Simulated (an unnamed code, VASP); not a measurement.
**AlGaN2 in VASP and in the unnamed code**

```
Al Ga N
1.0
     3.14733    0.00000    0.00000
    -1.57367    2.72567    0.00000
     0.00000    0.00000   10.18412
Al Ga N
2 2 4
Direct
  0.33333 0.66667 0.00229
  0.66667 0.33333 0.24603
  0.33333 0.66667 0.49693
  0.66667 0.33333 0.75292
  0.33333 0.66667 0.18866
  0.33333 0.66667 0.68909
  0.66667 0.33333 0.43243
  0.66667 0.33333 0.94566
```

Alike in both runs: task single point; functional PBEsol; k mesh 6 × 6 × 2; occupations gaussian, width 0.02 eV; no spin polarisation.

|  | VASP | unnamed code |
| --- | --- | --- |
| version | VASP 6.6.1 | unnamed code |
| potentials or method | VASP PAW PBE potentials, release 64 (Al, Ga_d, N) | scalar-relativistic, plane waves, PAW |
| plane-wave cutoff (eV) | 600 | 420 |
| valence electrons in the cell | 52 | 52 |

|  | VASP | unnamed code | unnamed code less VASP |
| --- | --- | --- | --- |
| gap on the k mesh at the Fermi level (eV) | 2.72 | 2.71 | -0.015 |
| least direct gap on the mesh (eV) | 2.72 | 2.71 | -0.015 |
| pressure (GPa) | -0.3 | 0.0 | +0.25 |
| rms of the force components (eV/Å) | 0.005 | 0.001 | -0.0042 |

VASP's potentials were made for PBE, not for PBEsol, and the unnamed code warns of the same on its side. With one functional, cell and mesh, what is left measures potentials, basis and numerics.

Time and hardware:

|  | VASP | unnamed code |
| --- | --- | --- |
| wall time | not given | 1.2 s |
| run on | 1 core | 4 threads |
| processor | AMD EPYC 7R43 (Zen 3) | Intel Xeon Platinum 8488C (Sapphire Rapids) |
| launch command | `mpirun -np 1 vasp_std > vasp.out` | `dft run input.yaml --threads 4 --pin off --max-ram 10240MiB --backend cpu --events-out ev --progress --plain --runs-dir out` |

Each time is that of a single run on a host shared with other jobs, which can slow it. A time includes anything else that the run computed. The unnamed code was a development build. These times show the scale of the cost.
